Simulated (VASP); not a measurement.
A run of VASP 6.6.1:

File POSCAR:

```
In
1.0
   -1.6254700000      1.6254700000      2.4737000000
    1.6254700000     -1.6254700000      2.4737000000
    1.6254700000      1.6254700000     -2.4737000000
In
1
Direct
    0.0000000000      0.0000000000      0.0000000000
```

Contents of INCAR.step1:

```
SYSTEM = In
PREC = Accurate
ENCUT = 520
EDIFF = 1E-5
ISMEAR = -1
SIGMA = 0.05
LREAL = .FALSE.
LASPH = .TRUE.
NELM = 100
ALGO = Normal
ISIF = 2
LWAVE = .TRUE.
LCHARG = .FALSE.
GGA = PE
NBANDS = 12
```

File INCAR.step2:

```
SYSTEM = In
PREC = Accurate
ENCUT = 520
EDIFF = 1E-6
ISMEAR = -1
SIGMA = 0.05
LREAL = .FALSE.
LASPH = .TRUE.
NELM = 100
ALGO = Normal
ISIF = 2
LWAVE = .FALSE.
LCHARG = .FALSE.
GGA = PE
LHFCALC = .TRUE.
AEXX = 0.25
HFSCREEN = 0.3
PRECFOCK = Normal
ISTART = 1
NBANDS = 12
```

KPOINTS

```
Automatic mesh
0
G
  6 6 6
  0 0 0
```

Potentials or basis: VASP PAW PBE potentials, release 64 (In_d).

Command:

```sh
$ cat potpaw_PBE.64/In_d/POTCAR > POTCAR
$ cp INCAR.step1 INCAR
$ mpirun -np 1 vasp_std > vasp.out
$ cp INCAR.step2 INCAR
$ mpirun -np 1 vasp_std > vasp.out
```

Hardware: 1 thread of AMD EPYC 7571, on a shared host.

How long does it take, and how much memory?

Run time: 76 min on 1 thread of AMD EPYC 7571, with other jobs on the host, peak memory 0.24 GiB. Counts: k points 30.
